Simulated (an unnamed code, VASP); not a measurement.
## One calculation of CaZr, two programs

```
CELL_PARAMETERS angstrom
5.57103 0.00000 0.00000
0.00000 5.57103 0.00000
0.00000 0.00000 5.57103
ATOMIC_POSITIONS crystal
Ca 0.84400 0.84400 0.84400
Ca 0.65600 0.15600 0.34400
Ca 0.34400 0.65600 0.15600
Ca 0.15600 0.34400 0.65600
Zr 0.15000 0.15000 0.15000
Zr 0.35000 0.85000 0.65000
Zr 0.65000 0.35000 0.85000
Zr 0.85000 0.65000 0.35000
```

Alike in both runs: task relaxation of cell and atoms; functional PBE; k mesh 4 × 4 × 4; occupations gaussian, width 0.1 eV; no spin polarisation.

```csv
,VASP,unnamed code
version,VASP 6.6.1,unnamed code
potentials or method,"VASP PAW PBE potentials, release 64 (Ca_sv, Zr_sv), cutoff 600 eV","scalar-relativistic, plane waves, PAW"
valence electrons in the cell,88,88
```

The unnamed code gave:

| Property | Result |
| --- | --- |
| gap on the k mesh at the Fermi level, each at its own relaxed structure (eV) | none |
| relaxed volume (Å³/atom) | 28.59 |
| relaxed length of the cell vector where the two differ most in proportion (Å) | 6.115 |

Q: What did VASP give for the same quantities?

A: gap on the k mesh at the Fermi level, each at its own relaxed structure (eV): none; relaxed volume (Å³/atom): 28.86; relaxed length of the cell vector where the two differ most in proportion (Å): 6.135.

A gap of «none» marks a metal or a gap that the smearing closes.

Noted on VASP's run: the volume moved by over 15 %.

Cost of the runs:

|  | VASP | unnamed code |
| --- | --- | --- |
| wall time | not given | 23 s |
| run on | 1 core | 1 thread |
| processor | Intel Xeon 6975P-C (Granite Rapids) | Intel Xeon Platinum 8581C (Emerald Rapids) |
| launch command | `mpirun -np 1 vasp_std > vasp.out` | `dft run input.yaml --threads 1 --pin off --max-ram 2560MiB --backend cpu --events-out ev --progress --plain --runs-dir out` |

Each run was timed once on a shared host, so it is rough. The unnamed code's time covers its whole relaxation, of 5 steps. The unnamed code was a development build.
